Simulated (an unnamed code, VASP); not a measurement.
## Two plane-wave programs on NiO

```
Ni O
1.0
     0.00000    2.09131    2.09131
     2.09131    0.00000    2.09131
     2.09131    2.09131    0.00000
Ni O
1 1
Direct
  0.00000 0.00000 0.00000
  0.50000 0.50000 0.50000
```

Alike in both runs: functional PBE; k mesh 11 × 11 × 11; occupations fermi-dirac, width 0.05 eV; collinear spin; Hubbard terms Ni d U = 2.0 eV.

```csv
,VASP,unnamed code
version,VASP 6.6.1,unnamed code
potentials or method,"VASP PAW PBE potentials, release 64 (Ni_sv_GW, O)",unnamed-code PAW
plane-wave cutoff (eV),700,420
valence electrons in the cell,24,24
task,single point,band structure
```

|  | VASP | unnamed code | unnamed code less VASP |
| --- | --- | --- | --- |
| gap on the k mesh at the Fermi level (eV) | 0.47 | 0.35 | -0.123 |
| least direct gap on the mesh (eV) | 1.35 | 1.22 | -0.129 |
| pressure (GPa) | 7.0 | 8.8 | +1.81 |
| net moment per atom (μB) | 1.00 | 1.00 | 0.000 |
| size of the moment on the site where the two differ most (μB) | 1.69 | 1.63 | -0.053 |

Site moments also hang on the region over which each program counts them. The programs project onto different local orbitals, so the same U acts differently, and such runs can settle in different states.

Noted on the unnamed code's run: the magnetic or orbital state may not be the lowest.

Run times:

- unnamed code: 4.3 s of wall time on 2 threads of an Arm Neoverse V2, started by `dft run input.yaml --threads 2 --pin off --max-ram 5632MiB --backend cpu --events-out ev --progress --plain --runs-dir out`.

Each run was timed once on a host shared with other jobs, which can slow it. A time includes anything else that the run computed. The unnamed code was a development build. These times show the scale of the cost.
